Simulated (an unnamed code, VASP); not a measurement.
**Si6O11 in VASP and in the unnamed code**

```xyz
34
Lattice="4.9475 0.0000 0.0000 -2.4737 6.9251 0.0000 0.0000 0.0000 26.0206" Properties=species:S:1:pos:R:3 pbc="T T T"
Si   -1.2656    4.5724    7.8339
Si    2.8683    2.4648    8.2332
Si    1.2133    6.3415    8.3454
Si    1.2573    2.1826   10.7422
Si    2.1788    6.3481   11.2387
Si   -1.2498    3.6269   11.8410
Si    1.2239    6.5443   14.1796
Si   -0.2950    3.8232   14.7819
Si    1.2572    1.0636   15.2784
Si   -1.2604    3.8297   17.6752
Si    2.8683    0.7813   17.7874
Si    1.2082    5.5988   18.1868
O     3.4498    0.9748    7.8785
O     2.7014    5.8765    7.8824
O     0.1863    5.2966    7.6167
O     3.8110    3.5273    9.1294
O     1.4918    2.2682    9.1086
O     1.1508    6.2521    9.9649
O    -1.8062    5.0488   11.2955
O     0.2749    3.3204   11.3539
O     2.7068    2.3905   11.4510
O     0.6669    0.7165   11.0673
O     1.2566    6.4560   12.5553
O    -1.2171    3.7152   13.4653
O     0.6669    2.5297   14.9535
O     2.7068    0.8557   14.5696
O    -2.1989    6.8509   14.6667
O     0.6675    5.1225   14.7251
O    -1.3230    3.9192   16.0558
O     1.4919    0.9779   16.9120
O     1.3373    6.6439   16.8912
O     2.6599    4.8745   18.4040
O     0.2276    4.2947   18.1382
O     3.4498    2.2713   18.1420
```

Alike in both runs: functional PBEsol; k mesh 6 × 4 × 1; occupations gaussian, width 0.05 eV; no spin polarisation.

The unnamed code relaxed the structure, and its values are those at the end. VASP's run is a single point on that final structure, the one shown.

```csv
,VASP,unnamed code
version,VASP 6.6.1,unnamed code
potentials or method,"VASP PAW PBE potentials, release 64 (Si, O)","scalar-relativistic, plane waves, PAW"
plane-wave cutoff (eV),520,420
valence electrons in the cell,180,180
```

The unnamed code gave:

| Item | Value |
| --- | --- |
| gap on the k mesh at the Fermi level (eV) | 3.17 |
| least direct gap on the mesh (eV) | 3.17 |
| rms of the force components (eV/Å) | 0.004 |

Problem. Estimate VASP's values.

Solution. gap on the k mesh at the Fermi level (eV): 3.17; least direct gap on the mesh (eV): 3.17; rms of the force components (eV/Å): 0.034.

VASP's potentials were made for PBE, not for PBEsol. The unnamed code's warnings: xc potential rough in thin density.

How long it took:

- unnamed code: 8.5 min of wall time on 4 threads of an Intel Xeon 6975P-C (Granite Rapids), started by `dft run input.yaml --threads 4 --pin off --max-ram 10240MiB --backend cpu --events-out ev --progress --plain --runs-dir out`.

Each run was timed once on a shared host, so it is rough. The unnamed code's time covers its whole relaxation, of 19 steps. The unnamed code was a development build.
